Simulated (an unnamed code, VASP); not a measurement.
Given: the input of a run of the unnamed code on Al2O3.

Contents of input.yaml:

```yaml
crystal:
  lattice:
    - [1.500843248, 0.8665122532, 5.6513795044]
    - [-1.500843248, 0.8665122532, 5.6513795044]
    - [0.0, -1.7330245065, 5.6513795044]
  atoms:
    - { symbol: Al, position: [0.30673961, 0.30673961, 0.30673961] }
    - { symbol: Al, position: [0.80706128, 0.80706128, 0.80706128] }
    - { symbol: O, position: [0.19349481, 0.19349481, 0.19349481] }
    - { symbol: O, position: [0.41787587, 0.41787587, 0.41787587] }
    - { symbol: O, position: [0.97182741, 0.97182741, 0.97182741] }
hamiltonian:
  xc: pbe
  pseudopotentials: { kind: paw }
kpoints:
  mp_grid: { grid: [9, 9, 9] }
scf:
  occupations: { method: fermi_dirac, width: 0.05 }
output:
  forces: true
  stress: true
  eigenvalues: true
relax:
  f_tol: 0.01
  max_steps: 40
```

Potentials or basis: unnamed-code PAW.

Launch:

```console
$ dft run input.yaml --threads 2 --pin off --max-ram 5632MiB --backend cpu --events-out ev --progress --plain --runs-dir out
```

Problem. Translate it to VASP 6.6.1. Potentials there: VASP PAW PBE potentials, release 64 (Al, O).

Solution. As run (the cutoff follows the program's own potentials):

File INCAR:

```
SYSTEM = Al2O3
ALGO = Normal ; EDIFF = 1E-7
EDIFFG = -0.01 ; ENCUT = 520
GGA = PE ; GGA_COMPAT = .False.
IBRION = 2 ; ISIF = 2
ISMEAR = -1 ; LASPH = .True.
LCHARG = .False. ; LREAL = .False.
LWAVE = .False. ; NELM = 120
NELMIN = 4 ; NSW = 60
PREC = Accurate ; SIGMA = 0.05
```

KPOINTS

```
k-points
0
Gamma
  9 9 9
  0 0 0
```

The input POSCAR:

```
Al2O3
1.0
    1.5008432480      0.8665122532      5.6513795044
   -1.5008432480      0.8665122532      5.6513795044
    0.0000000000     -1.7330245065      5.6513795044
Al O
2 3
Direct
    0.3067396100      0.3067396100      0.3067396100
    0.8070612800      0.8070612800      0.8070612800
    0.1934948100      0.1934948100      0.1934948100
    0.4178758700      0.4178758700      0.4178758700
    0.9718274100      0.9718274100      0.9718274100
```

Potentials or basis: VASP PAW PBE potentials, release 64 (Al, O).

Launch:

```bash
$ cat potpaw_PBE.64/Al/POTCAR potpaw_PBE.64/O/POTCAR > POTCAR
$ mpirun -np 1 vasp_std > vasp.out
```

Both were run:

|  | VASP | unnamed code | unnamed code less VASP |
| --- | --- | --- | --- |
| gap on the k mesh at the Fermi level, each at its own relaxed structure (eV) | 4.40 | 4.40 | +0.002 |

Noted on the unnamed code's run: odd divisions of the mesh miss points on the zone boundary, where band edges often lie, so the gap on the mesh can be too wide.

Time and hardware:

|  | unnamed code | VASP |
| --- | --- | --- |
| wall time | 16 s | not given |
| run on | 2 threads | 1 core |
| processor | Arm Neoverse V1 | Intel Xeon 8259CL |
| launch command | `dft run input.yaml --threads 2 --pin off --max-ram 5632MiB --backend cpu --events-out ev --progress --plain --runs-dir out` | `mpirun -np 1 vasp_std > vasp.out` |

Each run was timed once on a shared host, so it is rough. The unnamed code's time covers its whole relaxation, of 5 steps. The unnamed code was a development build.
